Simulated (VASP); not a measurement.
A run of VASP 6.6.1 is set up as follows.

INCAR

```
  PREC = Accurate
  ENCUT = 600
  EDIFF = 1E-6
  ISMEAR = 0
  SIGMA = 0.1
  LREAL = False
  LASPH = True
  NELM = 120
  ALGO = Normal
  ISIF = 2
  LWAVE = False
  LCHARG = False
  GGA = PE
  NBANDS = 28
  GGA_COMPAT = False
```

KPOINTS

```
regular mesh
0
Gamma
  12 12 8
```

Contents of POSCAR:

```
MnB3Ir
1.0
    3.9119733188      0.0000000000      0.0000000000
   -1.9559866594      3.3878682730      0.0000000000
    0.0000000000      0.0000000000      4.5620026706
Mn B Ir
1 3 1
Direct
    0.0000000000      0.0000000000      0.0000000000
    0.5000000000      0.0000000000      0.0000000000
    0.0000000000      0.5000000000      0.0000000000
    0.5000000000      0.5000000000      0.0000000000
    0.0000000000      0.0000000000      0.5000000000
```

Potentials or basis: VASP PAW PBE potentials, release 64 (Mn_sv, B, Ir_sv_GW).

Run with:

```bash
$ cat potpaw_PBE.64/Mn_sv/POTCAR potpaw_PBE.64/B/POTCAR potpaw_PBE.64/Ir_sv_GW/POTCAR > POTCAR
$ mpirun -np 1 vasp_std > vasp.out
```

(1) Predict the pressure.

(2) What does it give for the band gap on the k mesh?

## Answers

(1) -1.0 GPa.

(2) zero (an odd number of electrons rules out a gap without spin polarisation).

Caveat: spin-orbit coupling is left out, which moves the levels of the heavy elements; the run has no spin polarisation.

Timing: the PBE single point behind this (5 atoms in its input) took 3.8 min (wall time) on one MPI rank of Intel Xeon Platinum 8375C (Ice Lake). The host was shared, so the time is rough.
